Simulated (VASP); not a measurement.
Write the native input for VASP 6.6.1 that does the following.

| Item | Value |
| --- | --- |
| Task | single point |
| Functional | PBEsol |
| Potentials or basis | VASP PAW PBE potentials, release 64 (Na_pv) |
| Cutoff | 400 eV |
| k mesh | 14 × 14 × 14 |
| Occupations | gaussian, width 0.1 eV |
| Spin | no spin polarisation |
| Dipole correction | no |
| k mesh for the DOS | 21 × 21 × 21 |
| Occupations for the DOS | tetrahedron |
| Further INCAR settings | ALGO = Normal; EDIFF = 1e-06 |

The system is Na.

```
Na
1.0
    -2.08488    2.08488    2.08488
     2.08488   -2.08488    2.08488
     2.08488    2.08488   -2.08488
Na
1
Direct
  0.00000 0.00000 0.00000
```

These files were run (other wordings do the same):

POSCAR

```
Na
1.0
   -2.0848834222      2.0848834222      2.0848834222
    2.0848834222     -2.0848834222      2.0848834222
    2.0848834222      2.0848834222     -2.0848834222
Na
1
Direct
    0.0000000000      0.0000000000      0.0000000000
```

INCAR.step1

```
ALGO     = Normal         # electronic algorithm
EDIFF    = 1E-6           # SCF threshold, eV
ENCUT    = 400            # plane-wave cutoff, eV
GGA      = PS             # functional
GGA_COMPAT= F            
ISIF     = 2              # what is computed and relaxed
ISMEAR   = 0              # smearing method
LASPH    = T              # aspherical terms in the spheres
LCHARG   = T              # write CHGCAR
LORBIT   = 11             # projections on sites
LREAL    = F              # projectors in reciprocal space
LWAVE    = F              # write WAVECAR
NBANDS   = 10             # bands
NEDOS    = 2001           # points of the DOS
NELM     = 120            # most SCF steps
PREC     = Accurate       # precision mode
SIGMA    = 0.1            # smearing width, eV
```

KPOINTS.step1

```
k-points
0
Gamma
  14 14 14
```

INCAR.step2

```
ALGO     = Normal         # electronic algorithm
EDIFF    = 1E-6           # SCF threshold, eV
ENCUT    = 400            # plane-wave cutoff, eV
GGA      = PS             # functional
GGA_COMPAT= F            
ICHARG   = 11             # starting density
ISIF     = 2              # what is computed and relaxed
ISMEAR   = -5             # smearing method
LASPH    = T              # aspherical terms in the spheres
LCHARG   = F              # write CHGCAR
LORBIT   = 10             # projections on sites
LREAL    = F              # projectors in reciprocal space
LWAVE    = F              # write WAVECAR
NEDOS    = 2001           # points of the DOS
NELM     = 120            # most SCF steps
PREC     = Accurate       # precision mode
SIGMA    = 0.1            # smearing width, eV
```

KPOINTS.step2

```
k-points
0
Gamma
  21 21 21
```

Potentials or basis: VASP PAW PBE potentials, release 64 (Na_pv).

The run is started by

```bash
$ cat potpaw_PBE.64/Na_pv/POTCAR > POTCAR
$ cp INCAR.step1 INCAR
$ cp KPOINTS.step1 KPOINTS
$ mpirun -np 1 vasp_std > vasp.out
$ cp INCAR.step2 INCAR
$ cp KPOINTS.step2 KPOINTS
$ mpirun -np 1 vasp_std > vasp.out
```

It gave:

The valence electrons inside the program's atomic spheres are Na 6.07.

Wall time 19 s on 1 thread of Intel Xeon 8481C, with other jobs on the host, peak memory 0.17 GiB.
